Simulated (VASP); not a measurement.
Here is a VASP 6.6.1 calculation.

File INCAR:

```
ALGO = Normal ; EDIFF = 1E-6
ENCUT = 520 ; GGA = PE
ISIF = 2 ; ISMEAR = 0
LASPH = True ; LCHARG = True
LELF = True ; LREAL = False
LVHAR = True ; LWAVE = False
NBANDS = 29 ; NELM = 60
PREC = Accurate ; SIGMA = 0.1
```

KPOINTS

```
k-points
0
Gamma
  4 4 4
```

POSCAR

```
Sc2GeSe
1.0
    3.8920991558      0.0000000000      0.0000000000
    0.0000000000      3.8920991558      0.0000000000
    0.0000000000      0.0000000000      5.4806133046
Sc Ge Se
2 1 1
Direct
    0.5000000000      0.5000000000      0.0000000000
    0.0000000000      0.0000000000      0.5000000000
    0.5000000000      0.5000000000      0.5000000000
    0.0000000000      0.0000000000      0.0000000000
```

Potentials or basis: VASP PAW PBE potentials, release 64 (Sc_sv, Ge_d, Se).

Command:

```sh
$ cat potpaw_PBE.64/Sc_sv/POTCAR potpaw_PBE.64/Ge_d/POTCAR potpaw_PBE.64/Se/POTCAR > POTCAR
$ mpirun -np 1 vasp_std > vasp.out
```

Predict the pressure.

0.1 GPa.

What does it give for the band gap on the k mesh?

Zero (bands 21 and 22 overlap by 1.47 eV).

Stress tensor (GPa, compression positive):
```
0.04 0.00 0.00
0.00 0.04 0.00
0.00 0.00 0.32
```

Caveat: the k points lie up to 0.40 Å⁻¹ apart, too coarse for converged energies and pressures of a metal.

Timing: the PBE single point behind this (4 atoms in its input) took 29 s on one MPI rank of Intel Xeon 6975P-C (Granite Rapids). The host was shared, so the time is rough.
